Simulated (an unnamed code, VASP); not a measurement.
# ZrH6: VASP beside the unnamed code

The input INCAR:

```
ALGO = All
EDIFF = 1E-7
EDIFFG = -0.04
ENCUT = 500
GGA = PE
GGA_COMPAT = F
IBRION = 2
ISEARCH = 1
ISIF = 3
ISMEAR = 0
KPAR = 4
LASPH = T
LCHARG = F
LREAL = F
LWAVE = F
NELM = 300
NELMIN = 4
NSW = 90
PREC = Accurate
SIGMA = 0.1
```

KPOINTS

```
k-points
0
Gamma
  6 6 4
```

The input POSCAR:

```
ZrH6
1.0
    1.6545802300     -2.6880533200      0.0000000000
    1.6545802300      2.6880533200      0.0000000000
    0.0000000000      0.0000000000      6.3997781400
Zr H
1 6
Direct
    0.5000000000      0.5000000000      0.0769086800
    0.8469168000      0.6767821200      0.7815769300
    0.1530832000      0.3232178800      0.7815769300
    0.6767821200      0.8469168000      0.7815769300
    0.3232178800      0.1530832000      0.7815769300
    0.1403530800      0.1403530800      0.1870421800
    0.8596469200      0.8596469200      0.1870421800
```

Input for the unnamed code:

```yaml
crystal:
  lattice:
    - [1.65458023, -2.68805332, 0.0]
    - [1.65458023, 2.68805332, 0.0]
    - [0.0, 0.0, 6.39977814]
  atoms:
    - { symbol: Zr, position: [0.5, 0.5, 0.07690868] }
    - { symbol: H, position: [0.8469168, 0.67678212, 0.78157693] }
    - { symbol: H, position: [0.1530832, 0.32321788, 0.78157693] }
    - { symbol: H, position: [0.67678212, 0.8469168, 0.78157693] }
    - { symbol: H, position: [0.32321788, 0.1530832, 0.78157693] }
    - { symbol: H, position: [0.14035308, 0.14035308, 0.18704218] }
    - { symbol: H, position: [0.85964692, 0.85964692, 0.18704218] }
basis:
  ecutwfc: 420
kpoints:
  mp_grid: { grid: [6, 6, 4] }
hamiltonian:
  xc: pbe
scf:
  occupations: { method: gaussian, width: 0.1 }
  lower_state_search: "off"
output:
  forces: true
  stress: true
  eigenvalues: true
relax:
  adjacent_minimum: "off"
  f_tol: 0.04
  max_steps: 70
  cell: { stress_tol: 0.4 }
```

Alike in both runs: task relaxation of cell and atoms; functional PBE; k mesh 6 × 6 × 4; occupations gaussian, width 0.1 eV; no spin polarisation.

|  | VASP | unnamed code |
| --- | --- | --- |
| version | VASP 6.6.1 | unnamed code |
| potentials or method | VASP PAW PBE potentials, release 64 (Zr_sv, H) | scalar-relativistic, plane waves, PAW |
| plane-wave cutoff (eV) | 500 | 420 |
| valence electrons in the cell | 18 | 18 |

```tsv
	VASP	unnamed code	unnamed code less VASP
gap on the k mesh at the Fermi level, each at its own relaxed structure (eV)	none	none	-
relaxed volume (Å³/atom)	10.75	12.36	+1.614
relaxed length of the cell vector where the two differ most in proportion (Å)	7.764	8.777	+1.0125
```

A gap of «none» marks a metal or a gap that the smearing closes. One of these differences is far larger than is usual between the two programs; its cause wasn't traced.

The k mesh is coarse, so the values compare programs but aren't converged. Noted on VASP's run: the volume moved by over 15 %.

Cost of the runs:

- unnamed code: 87 s of wall time on 1 thread of an Intel Xeon at 2.7 GHz, started by `dft run input.yaml --threads 1 --pin off --max-ram 2560MiB --backend cpu --events-out ev --progress --plain --runs-dir out`.

Each time is that of a single run on a shared host, so it is rough. The unnamed code's time covers its whole relaxation, of 22 steps. The unnamed code was a development build.
